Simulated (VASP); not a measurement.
# Mo (P6/mmm) in VASP: notebook

Runs on Mo. Level: PBEsol. Tasks: single point.

Everything below comes from runs of VASP 6.6.1. Logs are shortened: lines on timing, memory, paths and dates and some standing lists are left out, and cuts for length are marked.

### Step 1. The cell of the first run

It takes space group P6/mmm (No. 191, hexagonal). The conventional cell has a = 2.736 Å, b = 2.736 Å, c = 2.683 Å, α = 90.00°, β = 90.00°, γ = 120.00°. Mo (site symmetry 6/mmm) has 8 Mo at 2.68 to 2.74 Å within 3.5 Å.

This isn't the form of Mo at room conditions, which is bcc.

### Step 2. Single point, PBEsol (strain +0.000 along x and y, +0.050 along z)

INCAR reads:

```
  ALGO = Normal
  EDIFF = 1E-6
  ENCUT = 520
  GGA = PS
  ISIF = 2
  ISMEAR = 0
  LASPH = T
  LCHARG = T
  LELF = T
  LREAL = F
  LVHAR = T
  LWAVE = F
  NBANDS = 13
  NELM = 100
  PREC = Accurate
  SIGMA = 0.15
```

KPOINTS reads:

```
k-points
0
Gamma
  18 18 18
```

POSCAR reads:

```
Mo
1.0
    2.7355103972      0.0000000000      0.0000000000
   -1.3677551986      2.3690214963      0.0000000000
    0.0000000000      0.0000000000      2.6829397350
Mo
1
Direct
    0.0000000000      0.0000000000      0.5000000000
```

Potentials or basis: VASP PAW PBE potentials, release 64 (Mo_sv).

The run is started by

```bash
> cat potpaw_PBE.64/Mo_sv/POTCAR > POTCAR
> mpirun -np 1 vasp_std > vasp.out
```

OUTCAR:

```text
EDIFF = 1E-6
   ENCUT = 520
   GGA = PS
   ISIF = 2
   ISMEAR = 0
   LASPH = T
   LREAL = F
   NELM = 100
   PREC = Accurate

 ion  position               nearest neighbor table
   1  0.000  0.000  0.500-

  LATTYP: Found a hexagonal cell.
 ALAT       =     2.7355103972
 C/A-ratio  =     0.9807821377

  Lattice vectors:

 A1 = (   2.7355103972,   0.0000000000,   0.0000000000)
 A2 = (  -1.3677551986,   2.3690214963,   0.0000000000)
 A3 = (   0.0000000000,   0.0000000000,   2.6829397350)

Analysis of symmetry for initial positions (statically):
=====================================================================
 Subroutine PRICEL returns:
 Original cell was already a primitive cell.

 Routine SETGRP: Setting up the symmetry group for a
 hexagonal supercell.

 Subroutine GETGRP returns: Found 24 space group operations
 (whereof 24 operations were pure point group operations)
 out of a pool of 24 trial point group operations.

The static configuration has the point symmetry D_6h.

Analysis of symmetry for dynamics (positions and initial velocities):
=====================================================================
 Subroutine PRICEL returns:
 Original cell was already a primitive cell.

 Routine SETGRP: Setting up the symmetry group for a
 hexagonal supercell.

 Subroutine GETGRP returns: Found 24 space group operations
 (whereof 24 operations were pure point group operations)
 out of a pool of 24 trial point group operations.

The dynamic configuration has the point symmetry D_6h.

 Subroutine INISYM returns: Found 24 space group operations
 (whereof 24 operations are pure point group operations),
 and found     1 'primitive' translations

----------------------------------------------------------------------------------------

                                     Primitive cell

  volume of cell :      17.3867

  direct lattice vectors                    reciprocal lattice vectors
     2.735510397  0.000000000  0.000000000     0.365562493  0.211057604  0.000000000
    -1.367755199  2.369021496  0.000000000     0.000000000  0.422115207  0.000000000
     0.000000000  0.000000000  2.682939735     0.000000000  0.000000000  0.372725480

  length of vectors
     2.735510397  2.735510397  2.682939735     0.422115207  0.422115207  0.372725480

  position of ions in fractional coordinates (direct lattice)
     0.000000000  0.000000000  0.500000000

[... 75 lines left out ...]
   EDIFF  = 0.1E-05   stopping-criterion for ELM
   LREAL  =      F    real-space projection
   EDIFFG = 0.1E-04   stopping-criterion for IOM
   NSW    =      0    number of steps for IOM
   IBRION =     -1    ionic relax: 0-MD 1-quasi-New 2-CG
   NFREE  =      0    steps in history (QN), initial steepest desc. (CG)
   ISIF   =      2    stress and relaxation
   ISYM   =      2    0-nonsym 1-usesym 2-fastsym
   POTIM  = 0.5000    time-step for ionic-motion
   TEBEG  =    0.0;   TEEND  =   0.0 temperature during run
   PSTRESS=    0.0 pullay stress
   NELECT =      14.0000    total number of electrons
   NUPDOWN=      -1.0000    fix difference up-down
   EMIN   =  10.00;   EMAX   =-10.00  energy-range for DOS
   EFERMI =   0.00;   METHOD = LEGACY
   ISMEAR =     0;   SIGMA  =   0.15  broadening in eV -4-tet -1-fermi 0-gaus
   EFERMI_NEDOS =   21; number of points for ismear=-14 and -15
   IALGO  =     38    algorithm
   IMIX   =      4    mixing-type and parameters
     AMIX     =   0.40;   BMIX     =  1.00
     AMIX_MAG =   1.60;   BMIX_MAG =  1.00
  volume/ion in A,a.u.               =      17.39       117.33
  Fermi-wavevector in a.u.,A,eV,Ry     =   1.523040  2.878129 31.560781  2.319652
  Thomas-Fermi vector in A             =   2.631538
   LORBIT       =      0    0 simple, 1 ext, 2 COOP (PROOUT), +10 PAW based schemes
   GGA     = PS    functional components
   LHFCALC =     F    Hartree Fock is set to
   AEXX    =    0.0000 exact exchange contribution
   IVDW    =     0    specifies the selected vdW correction
   LEPSILON=     F    determine dielectric tensor
   LRPA    =     F    only Hartree local field effects (RPA)
 non-spin polarized calculation
 Gauss-broadening in eV      SIGMA  =   0.15
  energy-cutoff  :      520.00
  volume of cell :       17.39
 maximum number of plane-waves:       484
   NGX = 11   NGY = 11   NGZ =  9

 number of electron      14.0000006 magnetization

 Free energy of the ion-electron system (eV)
  ---------------------------------------------------
  ext. energy  EPLUGINS =         0.00000000
  ---------------------------------------------------
  free energy    TOTEN  =       -10.78141186 eV

  energy without entropy =      -10.77133955  energy(sigma->0) =      -10.77637571

 E-fermi :  10.8505     XC(G=0): -12.8414

 val. band max:       10.8433722175   @ k =   0.3889  -0.0000   0.5000
 cond. band min:      10.8526701328   @ k =   0.2778   0.1111   0.3333
 fundamental gap:      0.0092979153
 Fermi energy:        10.8505166349

 k-point     1 :       0.0000    0.0000    0.0000
  band No.  band energies     occupation
      1     -50.2038      2.00000
      2     -23.7459      2.00000
      3     -23.5129      2.00000
      4     -23.5129      2.00000
      5       4.0547      2.00000
      6       6.7269      2.00000
      7       9.9558      2.00000
      8       9.9558      2.00000
      9      14.4390      0.00000
     10      14.4390      0.00000
     11      24.0169      0.00000
     12      24.8351      0.00000
     13      31.3701      0.00000
[... 354 lines left out ...]
  band No.  band energies     occupation
      1     -49.9799      2.00000
      2     -24.7942      2.00000
      3     -23.9254      2.00000
      4     -23.5810      2.00000
      5       6.4955      2.00000
      6       8.0215      2.00000
      7      10.9374      0.41295
      8      11.2463      0.00019
      9      13.4375      0.00000
     10      15.6683      0.00000
     11      20.6970      0.00000
     12      23.3117      0.00000
     13      27.4093      0.00000

 [... further k-points ...]
[... 5 lines left out ...]
  --------------------------------------------------------------------------------------
  -------------------------------------------------------------------------------------
  Total       -0.5656645     -0.5656645     -2.6934582      0.0000000     -0.0000000      0.0000000
  in kB      -52.1256202    -52.1256202   -248.2004357      0.0000000     -0.0000000      0.0000000
  external PRESSURE =    -117.4838920 kB  Pullay stress =       0.0000000 kB

 VOLUME and BASIS-vectors are now :
 -----------------------------------------------------------------------------
  energy-cutoff  :      520.00
  volume of cell :       17.39
      direct lattice vectors                 reciprocal lattice vectors
     2.735510397  0.000000000  0.000000000     0.365562493  0.211057604  0.000000000
    -1.367755199  2.369021496  0.000000000     0.000000000  0.422115207  0.000000000
     0.000000000  0.000000000  2.682939735     0.000000000  0.000000000  0.372725480

 POSITION                                       TOTAL-FORCE (eV/Angst)
 -----------------------------------------------------------------------------------
      0.00000      0.00000      1.34147         0.000000      0.000000      0.000000
 -----------------------------------------------------------------------------------
    total drift:                               -0.000000      0.000000     -0.000000

  FREE ENERGIE OF THE ION-ELECTRON SYSTEM (eV)
  ---------------------------------------------------
  free  energy   TOTEN  =       -10.7814118631 eV

  energy  without entropy=      -10.7713395486  energy(sigma->0) =      -10.77637571
```

stdout:

```text
POSCAR found type information on POSCAR Mo
 POSCAR found :  1 types and       1 ions
 scaLAPACK will be used
 -----------------------------------------------------------------------------
|                                                                             |
|                                                                             |
|     You enforced a specific xc type in the INCAR file but a different       |
|     I HOPE YOU KNOW WHAT YOU ARE DOING!                                     |
|                                                                             |
 -----------------------------------------------------------------------------

 LDA part: xc-table for (Slater+PW92), standard interpolation
 POSCAR, INCAR and KPOINTS ok, starting setup
 FFT: planning ... GRIDC
 FFT: planning ... GRID_SOFT
 FFT: planning ... GRID
 WAVECAR not read
 entering main loop
```

Run time: 28 s. Hardware: 1 thread of Intel Xeon Platinum 8559C (Emerald Rapids), shared host; peak memory 0.19 GiB.

What came out:

- Free energy: -10.7814 eV
- Pressure: -11.7 GPa
- Band gap on the k mesh: zero (bands 7 and 8 overlap by 1.61 eV)

Stress tensor (GPa, compression positive):
```
 -5.21   0.00   0.00
  0.00  -5.21   0.00
  0.00   0.00 -24.82
```

Levels at points of the mesh, in eV from the Fermi level:
| k point | band 5 | band 6 | band 7 | band 8 | band 9 | band 10 |
| --- | --- | --- | --- | --- | --- | --- |
| (0.00, 0.00, 0.00) | -6.80 | -4.12 | -0.89 | -0.89 | 3.59 | 3.59 |
| (0.50, 0.00, 0.00) | -4.86 | -2.81 | 0.22 | 1.03 | 2.87 | 4.37 |
| (0.00, 0.00, 0.50) | -4.08 | -0.52 | -0.30 | -0.30 | 1.12 | 1.12 |
| (0.50, 0.00, 0.50) | -5.04 | -3.68 | -0.14 | 4.60 | 5.24 | 5.87 |

Caveat: the cell differs from its parent crystal (strain +0.000 along x and y, +0.050 along z); the stress differs along the axes, from -25 to -5 GPa; the PAW data sets were made with another functional, which shifts forces and pressure a little.

(Continued in part 2 of 3.)
